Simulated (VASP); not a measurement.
P: single point with PBE+D3(BJ)

P, a slab with vacuum:

```
P
1.0
     3.30685    0.00000    0.00000
     0.00000    4.32417    0.00000
     0.00000    0.00000   40.53223
P
8
Cartesian
  0.0000 2.5014 16.6476
  1.6534 3.9849 16.6476
  1.6534 0.3364 18.7905
  0.0000 1.8257 18.7905
  1.6534 2.4985 21.7417
  0.0000 3.9878 21.7417
  0.0000 0.3393 23.8846
  1.6534 1.8228 23.8846
```

```json
{"Program": "VASP 6.6.1", "Task": "single point", "Functional": "PBE", "Dispersion": "D3(BJ)", "Potentials or basis": "VASP PAW PBE potentials, release 64 (P)", "Cutoff": "520 eV", "k mesh": "10 × 8 × 1", "Occupations": "gaussian, width 0.01 eV", "Spin": "no spin polarisation"}
```

- Largest force: 0.058 eV/Å
- Band gap on the k mesh: 0.12 eV
- Dispersion energy per atom: -0.316 eV

Forces on the atoms (eV/Å):
```
P    0.000  0.037  0.040
P    0.000 -0.037  0.040
P    0.000  0.040 -0.042
P    0.000 -0.040 -0.042
P    0.000  0.040  0.042
P    0.000 -0.040  0.042
P    0.000  0.037 -0.040
P    0.000 -0.037 -0.040
```

Levels at points of the mesh, in eV from the valence-band top:
```
           k point  band 18  band 19  band 20  band 21  band 22  band 23
(0.00, 0.00, 0.00)    -2.22    -0.98     0.00     0.12     0.81     0.81
(0.50, 0.00, 0.00)    -2.79    -2.42    -2.42     0.78     0.78     0.86
(0.00, 0.50, 0.00)    -1.45    -1.19    -1.19     1.51     1.51     1.57
(0.50, 0.50, 0.00)    -2.05    -2.05    -2.05     1.96     1.96     1.96
```

Run time: 9.3 min on 1 thread of AMD EPYC 9R45 96-Core Processor (Zen 5) (shared host), peak memory 0.77 GiB.
